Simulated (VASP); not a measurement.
# Rb3YP2 (P4mm) in VASP: single point with PBE

Aim: the single point of Rb3YP2 with PBE.

Everything below comes from runs of VASP 6.6.1. Logs are shortened: lines on timing, memory, paths and dates and some standing lists are left out, and cuts for length are marked.

## 1. The cell of the first run

It takes space group P4mm (No. 99, tetragonal). The conventional cell has a = 4.822 Å, b = 4.822 Å, c = 8.414 Å, α = 90.00°, β = 90.00°, γ = 90.00°. Rb (site symmetry 2mm) has 4 P at 3.38 to 3.44 Å and 6 Rb at 3.41 to 3.74 Å and 2 Y at 4.18 Å within 4.4 Å. Rb (site symmetry 4mm) has 5 P at 3.19 to 3.43 Å and 4 Rb at 3.74 Å and 4 Y at 4.03 Å within 4.2 Å. Within 3.4 Å of Y (site symmetry 4mm) lie 1 P at 2.55 Å. P (site symmetry 4mm) has 1 Y at 2.55 Å and 8 Rb at 3.43 to 3.44 Å within 3.5 Å. P (site symmetry 4mm) has 5 Rb at 3.19 to 3.38 Å and 4 Y at 3.57 Å within 4.2 Å.

## 2. Single point, PBE

INCAR

```
SYSTEM = Rb3YP2
  PREC = Accurate
  ENCUT = 500
  EDIFF = 1E-6
  ISMEAR = 0
  SIGMA = 0.2
  LREAL = .FALSE.
  LASPH = .TRUE.
  NELM = 120
  ALGO = Normal
  ISIF = 2
  LWAVE = .FALSE.
  LCHARG = .TRUE.
  GGA = PE
  LELF = .TRUE.
  LVHAR = .TRUE.
  NBANDS = 33
  GGA_COMPAT = .FALSE.
```

KPOINTS

```
Automatic mesh
0
G
  3 3 2
  0 0 0
```

POSCAR

```
Rb3YP2
1.0
    4.8222492728      0.0000000000      0.0000000000
    0.0000000000      4.8222492728      0.0000000000
    0.0000000000      0.0000000000      8.4143372177
Rb Y P
3 1 2
Direct
    0.0000000000      0.5000000000     -0.0091337667
    0.5000000000      0.0000000000     -0.0091337667
    0.0000000000      0.0000000000      0.6511035956
    0.5000000000      0.5000000000      0.3964327848
    0.5000000000      0.5000000000      0.6990892094
    0.0000000000      0.0000000000      0.2716419436
```

Potentials or basis: VASP PAW PBE potentials, release 64 (Rb_sv, Y_sv, P).

Command:

```
> cat potpaw_PBE.64/Rb_sv/POTCAR potpaw_PBE.64/Y_sv/POTCAR potpaw_PBE.64/P/POTCAR > POTCAR
> mpirun -np 1 vasp_std > vasp.out
```

OUTCAR:

```text
SYSTEM = Rb3YP2
   PREC = Accurate
   ENCUT = 500
   EDIFF = 1E-6
   ISMEAR = 0
   LREAL = .FALSE.
   LASPH = .TRUE.
   NELM = 120
   ISIF = 2
   GGA = PE

 ion  position               nearest neighbor table
   1  0.000  0.500  0.991-   6 3.38   6 3.38   2 3.41   2 3.41   2 3.41   2 3.41   5 3.44   5 3.44
                             3 3.74   3 3.74   4 4.18   4 4.18
   2  0.500  0.000  0.991-   6 3.38   6 3.38   1 3.41   1 3.41   1 3.41   1 3.41   5 3.44   5 3.44
                             3 3.74   3 3.74   4 4.18   4 4.18
   3  0.000  0.000  0.651-   6 3.19   5 3.43   5 3.43   5 3.43   5 3.43   1 3.74   2 3.74   2 3.74
                             1 3.74   4 4.03   4 4.03   4 4.03   4 4.03
   4  0.500  0.500  0.396-   5 2.55   6 3.57   6 3.57   6 3.57   6 3.57   3 4.03   3 4.03   3 4.03
                             3 4.03   2 4.18   2 4.18   1 4.18   1 4.18
   5  0.500  0.500  0.699-   4 2.55   3 3.43   3 3.43   3 3.43   3 3.43   1 3.44   1 3.44   2 3.44
                             2 3.44
   6  0.000  0.000  0.272-   3 3.19   2 3.38   1 3.38   1 3.38   2 3.38   4 3.57   4 3.57   4 3.57
                             4 3.57

  LATTYP: Found a simple tetragonal cell.
 ALAT       =     4.8222492728
 C/A-ratio  =     1.7448988515

  Lattice vectors:

 A1 = (   4.8222492728,   0.0000000000,   0.0000000000)
 A2 = (   0.0000000000,   4.8222492728,   0.0000000000)
 A3 = (   0.0000000000,   0.0000000000,   8.4143372177)

Analysis of symmetry for initial positions (statically):
=====================================================================
 Subroutine PRICEL returns:
 Original cell was already a primitive cell.

 Routine SETGRP: Setting up the symmetry group for a
 simple tetragonal supercell.

 Subroutine GETGRP returns: Found  8 space group operations
 (whereof  8 operations were pure point group operations)
 out of a pool of 16 trial point group operations.

The static configuration has the point symmetry C_4v.

Analysis of symmetry for dynamics (positions and initial velocities):
=====================================================================
 Subroutine PRICEL returns:
 Original cell was already a primitive cell.

 Routine SETGRP: Setting up the symmetry group for a
 simple tetragonal supercell.

 Subroutine GETGRP returns: Found  8 space group operations
 (whereof  8 operations were pure point group operations)
 out of a pool of 16 trial point group operations.

The dynamic configuration has the point symmetry C_4v.

 Subroutine INISYM returns: Found  8 space group operations
 (whereof  8 operations are pure point group operations),
 and found     1 'primitive' translations

----------------------------------------------------------------------------------------

                                     Primitive cell

  volume of cell :     195.6677

  direct lattice vectors                    reciprocal lattice vectors
     4.822249273  0.000000000  0.000000000     0.207372109  0.000000000  0.000000000
     0.000000000  4.822249273  0.000000000     0.000000000  0.207372109  0.000000000
     0.000000000  0.000000000  8.414337218     0.000000000  0.000000000  0.118844773

  length of vectors
     4.822249273  4.822249273  8.414337218     0.207372109  0.207372109  0.118844773

  position of ions in fractional coordinates (direct lattice)
     0.000000000  0.500000000  0.990866233
     0.500000000  0.000000000  0.990866233
     0.000000000  0.000000000  0.651103596
     0.500000000  0.500000000  0.396432785
     0.500000000  0.500000000  0.699089209
     0.000000000  0.000000000  0.271641944

  ion indices of the primitive-cell ions
   primitive index   ion index
                 1           1
                 2           2
                 3           3
                 4           4
                 5           5
                 6           6

----------------------------------------------------------------------------------------

 KPOINTS: Automatic mesh

Automatic generation of k-mesh.
 Grid dimensions read from file:
 generate k-points for:    3    3    2

 Generating k-lattice:

  Cartesian coordinates                     Fractional coordinates (reciprocal lattice)
     0.069124036  0.000000000  0.000000000     0.333333333  0.000000000  0.000000000
     0.000000000  0.069124036  0.000000000     0.000000000  0.333333333  0.000000000
     0.000000000  0.000000000  0.059422387     0.000000000  0.000000000  0.500000000

  Length of vectors
     0.069124036  0.069124036  0.059422387

  Shift w.r.t. Gamma in fractional coordinates (k-lattice)
     0.000000000  0.000000000  0.000000000

 Subroutine IBZKPT returns following result:
 ===========================================

 Found      6 irreducible k-points:

 Following reciprocal coordinates:
            Coordinates               Weight
  0.000000  0.000000  0.000000      1.000000
  0.333333  0.000000  0.000000      4.000000
  0.333333  0.333333  0.000000      4.000000
  0.000000  0.000000  0.500000      1.000000
  0.333333  0.000000  0.500000      4.000000
  0.333333  0.333333  0.500000      4.000000
   k-points           NKPTS =      6   k-points in BZ     NKDIM =      6   number of bands    NBANDS=     33
   number of dos      NEDOS =    301   number of ions     NIONS =      6
   total plane-waves  NPLWV =  82944
   dimension x,y,z NGX =    36 NGY =   36 NGZ =   64
   dimension x,y,z NGXF=    72 NGYF=   72 NGZF=  128
   ions per type =               3   1   2
   NGX,Y,Z   is equivalent  to a cutoff of  12.41, 12.41, 12.64 a.u.
   NGXF,Y,Z  is equivalent  to a cutoff of  24.82, 24.82, 25.29 a.u.
 SYSTEM =  Rb3YP2
   PREC   = accura    normal or accurate (medium, high low for compatibility)
   ISTART =      0    job   : 0-new  1-cont  2-samecut
   ICHARG =      2    charge: 1-file 2-atom 10-const
   ISPIN  =      1    spin polarized calculation?
   LNONCOLLINEAR =      F non collinear calculations
   LSORBIT =      F    spin-orbit coupling
   LASPH  =      T    aspherical Exc in radial PAW
   ENCUT  =  500.0 eV  36.75 Ry    6.06 a.u.   8.79  8.79 15.34*2*pi/ulx,y,z
   NELM   =    120;   NELMIN=  2; NELMDL= -5     # of ELM steps
   EDIFF  = 0.1E-05   stopping-criterion for ELM
   LREAL  =      F    real-space projection
   EDIFFG = 0.1E-04   stopping-criterion for IOM
   NSW    =      0    number of steps for IOM
   IBRION =     -1    ionic relax: 0-MD 1-quasi-New 2-CG
   NFREE  =      0    steps in history (QN), initial steepest desc. (CG)
   ISIF   =      2    stress and relaxation
   ISYM   =      2    0-nonsym 1-usesym 2-fastsym
   POTIM  = 0.5000    time-step for ionic-motion
   TEBEG  =    0.0;   TEEND  =   0.0 temperature during run
   PSTRESS=    0.0 pullay stress
   NELECT =      48.0000    total number of electrons
   NUPDOWN=      -1.0000    fix difference up-down
   EMIN   =  10.00;   EMAX   =-10.00  energy-range for DOS
   EFERMI =   0.00;   METHOD = LEGACY
   ISMEAR =     0;   SIGMA  =   0.20  broadening in eV -4-tet -1-fermi 0-gaus
   EFERMI_NEDOS =   21; number of points for ismear=-14 and -15
   IALGO  =     38    algorithm
   IMIX   =      4    mixing-type and parameters
     AMIX     =   0.40;   BMIX     =  1.00
     AMIX_MAG =   1.60;   BMIX_MAG =  1.00
  volume/ion in A,a.u.               =      32.61       220.07
  Fermi-wavevector in a.u.,A,eV,Ry     =   1.024823  1.936635 14.289683  1.050262
  Thomas-Fermi vector in A             =   2.158631
   LORBIT       =      0    0 simple, 1 ext, 2 COOP (PROOUT), +10 PAW based schemes
   GGA     = PE    functional components
   LHFCALC =     F    Hartree Fock is set to
   AEXX    =    0.0000 exact exchange contribution
   IVDW    =     0    specifies the selected vdW correction
   LEPSILON=     F    determine dielectric tensor
   LRPA    =     F    only Hartree local field effects (RPA)
 non-spin polarized calculation
 Gauss-broadening in eV      SIGMA  =   0.20
  energy-cutoff  :      500.00
  volume of cell :      195.67
 maximum number of plane-waves:      5007
 NGX is ok and might be reduce to    36

 number of electron      47.9999998 magnetization

 Free energy of the ion-electron system (eV)
  ---------------------------------------------------
  ext. energy  EPLUGINS =         0.00000000
  ---------------------------------------------------
  free energy    TOTEN  =       -21.22379015 eV

  energy without entropy =      -21.21429292  energy(sigma->0) =      -21.21904154

 E-fermi :   2.3008     XC(G=0):  -8.4015

 val. band max:        2.0981472285   @ k =   0.0000   0.0000   0.0000
 cond. band min:       2.4329080936   @ k =   0.0000   0.0000   0.0000
 fundamental gap:      0.3347608651
 Fermi energy:         2.3007674743

 k-point     1 :       0.0000    0.0000    0.0000
  band No.  band energies     occupation
      1     -41.1781      2.00000
      2     -25.9137      2.00000
      3     -25.6106      2.00000
      4     -24.4307      2.00000
      5     -21.1491      2.00000
      6     -21.1491      2.00000
[... 25 lines left out ...]
     32       5.5676      0.00000
     33       6.0803      0.00000

 k-point     2 :       0.3333    0.0000    0.0000
  band No.  band energies     occupation
      1     -41.1779      2.00000
      2     -25.8377      2.00000
      3     -25.6861      2.00000
      4     -24.4287      2.00000
      5     -21.1568      2.00000
      6     -21.1484      2.00000
[... 25 lines left out ...]
     32       6.0922      0.00000
     33       6.3064      0.00000

 k-point     3 :       0.3333    0.3333    0.0000
  band No.  band energies     occupation
      1     -41.1777      2.00000
      2     -25.7972      2.00000
      3     -25.7213      2.00000
      4     -24.4269      2.00000
      5     -21.1560      2.00000
      6     -21.1560      2.00000
[... 25 lines left out ...]
     32       6.0177      0.00000
     33       6.4662      0.00000

 k-point     4 :       0.0000    0.0000    0.5000
  band No.  band energies     occupation
      1     -41.1781      2.00000
      2     -25.9137      2.00000
      3     -25.6106      2.00000
      4     -24.4307      2.00000
      5     -21.1491      2.00000
      6     -21.1491      2.00000
[... 25 lines left out ...]
     32       5.1297      0.00000
     33       5.5908      0.00000

 k-point     5 :       0.3333    0.0000    0.5000
  band No.  band energies     occupation
      1     -41.1779      2.00000
      2     -25.8377      2.00000
      3     -25.6861      2.00000
      4     -24.4287      2.00000
      5     -21.1568      2.00000
      6     -21.1484      2.00000
[... 25 lines left out ...]
     32       5.8360      0.00000
     33       6.4521      0.00000

 k-point     6 :       0.3333    0.3333    0.5000
  band No.  band energies     occupation
      1     -41.1777      2.00000
      2     -25.7972      2.00000
      3     -25.7213      2.00000
      4     -24.4269      2.00000
      5     -21.1560      2.00000
      6     -21.1560      2.00000
[... 25 lines left out ...]
     32       5.7996      0.00000
     33       6.6460      0.00000

------------------------ aborting loop because EDIFF is reached ----------------------------------------

  FORCE on cell =-STRESS in cart. coord.  units (eV):
  Direction    XX          YY          ZZ          XY          YZ          ZX
  --------------------------------------------------------------------------------------
  -------------------------------------------------------------------------------------
  Total        0.2147342      0.2147342     -0.0493575      0.0000000      0.0000000     -0.0000000
  in kB        1.7582987      1.7582987     -0.4041521      0.0000000      0.0000000     -0.0000000
  external PRESSURE =       1.0374818 kB  Pullay stress =       0.0000000 kB

 VOLUME and BASIS-vectors are now :
 -----------------------------------------------------------------------------
  energy-cutoff  :      500.00
  volume of cell :      195.67
      direct lattice vectors                 reciprocal lattice vectors
     4.822249273  0.000000000  0.000000000     0.207372109  0.000000000  0.000000000
     0.000000000  4.822249273  0.000000000     0.000000000  0.207372109  0.000000000
     0.000000000  0.000000000  8.414337218     0.000000000  0.000000000  0.118844773

 POSITION                                       TOTAL-FORCE (eV/Angst)
 -----------------------------------------------------------------------------------
      0.00000      2.41112      8.33748        -0.000000      0.000000      0.000456
      2.41112      0.00000      8.33748         0.000000      0.000000      0.000456
      0.00000      0.00000      5.47861         0.000000      0.000000     -0.048520
      2.41112      2.41112      3.33572         0.000000     -0.000000      0.005836
      2.41112      2.41112      5.88237         0.000000     -0.000000     -0.032083
      0.00000      0.00000      2.28569         0.000000      0.000000      0.073856
 -----------------------------------------------------------------------------------
    total drift:                                0.000000      0.000000     -0.000660

  FREE ENERGIE OF THE ION-ELECTRON SYSTEM (eV)
  ---------------------------------------------------
  free  energy   TOTEN  =       -21.2237901458 eV

  energy  without entropy=      -21.2142929243  energy(sigma->0) =      -21.21904154
```

Wall time 48 s (1 thread of Intel Xeon (Emerald Rapids), shared host); peak memory 0.29 GiB.

Results:

* Free energy: -21.2238 eV
* Pressure: 0.1 GPa
* Largest force: 0.074 eV/Å
* Band gap on the k mesh: 0.33 eV

Forces on the atoms (eV/Å):
```
Rb   0.000  0.000  0.000
Rb   0.000  0.000  0.000
Rb   0.000  0.000 -0.049
Y    0.000  0.000  0.006
P    0.000  0.000 -0.032
P    0.000  0.000  0.074
```

Caveat: the k points lie up to 0.43 Å⁻¹ apart; semilocal functionals underestimate gaps, and a narrow one can read as zero.
